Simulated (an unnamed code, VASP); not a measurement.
**TiGe4 in VASP and in the unnamed code**

```
CELL_PARAMETERS angstrom
4.78484 0.00000 0.00000
0.00000 4.78484 0.00000
0.00000 0.00000 4.78484
ATOMIC_POSITIONS crystal
Ti 0.00000 0.00000 0.00000
Ge 0.30737 0.30737 0.30737
Ge 0.69263 0.69263 0.30737
Ge 0.30737 0.69263 0.69263
Ge 0.69263 0.30737 0.69263
```

Alike in both runs: task single point; functional PBE; k mesh 8 × 8 × 8; occupations gaussian, width 0.1 eV; no spin polarisation.

```csv
,VASP,unnamed code
version,VASP 6.6.1,unnamed code
potentials or method,"VASP PAW PBE potentials, release 64 (Ti_sv, Ge_d)","scalar-relativistic, plane waves, PAW"
plane-wave cutoff (eV),520,420
valence electrons in the cell,68,68
```

VASP gave:

```
gap on the k mesh at the Fermi level (eV) : none
pressure (GPa)                            : 0.0
rms of the force components (eV/Å)        : 0.008
```

**Question.** What did the unnamed code give for the same quantities?

**Answer.** gap on the k mesh at the Fermi level (eV): none; pressure (GPa): 0.0; rms of the force components (eV/Å): 0.004.

Atom by atom the forces differ by 0.004 eV/Å (rms over components). A gap of «none» marks a metal or a gap that the smearing closes. With one functional, cell and mesh, what is left measures potentials, basis and numerics.

Cost of the runs:

|  | VASP | unnamed code |
| --- | --- | --- |
| wall time | not given | 182 s |
| run on | 1 core | 1 thread |
| processor | Intel Xeon 6975P-C (Granite Rapids) | Intel Xeon at 2.5 GHz (Skylake/Cascade Lake) |
| launch command | `mpirun -np 1 vasp_std > vasp.out` | `dft run input.yaml --threads 1 --pin off --max-ram 2560MiB --backend cpu --events-out ev --progress --plain --runs-dir out` |

Each time is that of a single run on a shared host, so it is rough. A run may also have computed things that aren't shown. The unnamed code was a development build.
